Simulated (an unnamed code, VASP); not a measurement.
## PtSe2: VASP beside the unnamed code

The input INCAR:

```
PREC = Accurate
ENCUT = 520
EDIFF = 1E-6
ISMEAR = -1
SIGMA = 0.02
LREAL = False
LASPH = True
NELM = 100
ALGO = Normal
ISIF = 2
LWAVE = False
LCHARG = False
LDIPOL = True
IDIPOL = 3
DIPOL = 0.5 0.5 0.299
GGA = PE
NBANDS = 18
```

KPOINTS

```
regular mesh
0
Gamma
  12 12 1
```

File POSCAR:

```
PtSe2
1.0
    3.5917035495      0.0000000000      0.0000000000
   -1.7958517748      3.1105065168      0.0000000000
    0.0000000000      0.0000000000     30.0620632936
Pt Se
1 2
Direct
    0.0000000000      0.0000000000      0.2993806484
    0.3333333333      0.6666666667      0.3452792205
    0.6666666667      0.3333333333      0.2534820762
```

Input for the unnamed code:

```yaml
crystal:
  lattice:
    - [3.5917035495, 0.0, 0.0]
    - [-1.7958517748, 3.1105065168, 0.0]
    - [0.0, 0.0, 30.0620632936]
  atoms:
    - { symbol: Pt, position: [0.0, 0.0, 0.2993806484] }
    - { symbol: Se, position: [0.3333333333, 0.6666666667, 0.3452792205] }
    - { symbol: Se, position: [0.6666666667, 0.3333333333, 0.2534820762] }
  periodic: [true, true, false]
kpoints:
  mp_grid: { grid: [12, 12, 1] }
  band_path:
    path:
      - [0.0, 0.0, 0.0]
      - [0.5, 0.0, 0.0]
      - [0.3333333333, 0.3333333333, 0.0]
      - [0.2, 0.0, 0.0]
      - [-0.083333, 0.0, 0.0]
      - [0.236979, 0.236979, 0.0]
    npoints: 1
hamiltonian:
  xc: pbe
scf:
  occupations: { method: fermi_dirac, width: 0.02 }
  n_extra_bands: 4
output:
  forces: true
  stress: true
  eigenvalues: true
  write_density: true
  write_potential: true
  elf: true
  volumetric_format: npy
```

Change from the starting cell: hydrostatic strain -3.0%.

Alike in both runs: task single point; functional PBE; k mesh 12 × 12 × 1; occupations fermi-dirac, width 0.02 eV; no spin polarisation.

```csv
,VASP,unnamed code
version,VASP 6.6.1,unnamed code
potentials or method,"VASP PAW PBE potentials, release 64 (Pt, Se)","plane waves, PAW"
plane-wave cutoff (eV),520,420
valence electrons in the cell,22,50
```

```csv
,VASP,unnamed code,unnamed code less VASP
gap on the k mesh at the Fermi level (eV),1.17,1.18,+0.008
rms of the force components (eV/Å),0.110,0.110,-0.0006
```

Atom by atom the forces differ by 0.001 eV/Å (rms over components). With one functional, cell and mesh, what is left measures potentials, basis and numerics. VASP's potentials hold 22 valence electrons a cell and the unnamed code's 50, so a difference there can come from the potentials and not from the codes. The unnamed code's warnings: xc potential rough in thin density.

Spin-orbit coupling is off throughout.

Time and hardware:

- unnamed code: 5.3 s of wall time on 2 threads of an AMD EPYC 7R13 (Zen 3), started by `dft run input.yaml --threads 2 --pin off --max-ram 20275MiB --backend cpu --events-out ev --progress --plain --runs-dir out`.

Each run was timed once on a shared host, so it is rough. A time includes anything else that the run computed. The unnamed code was a development build. These times show the scale of the cost.
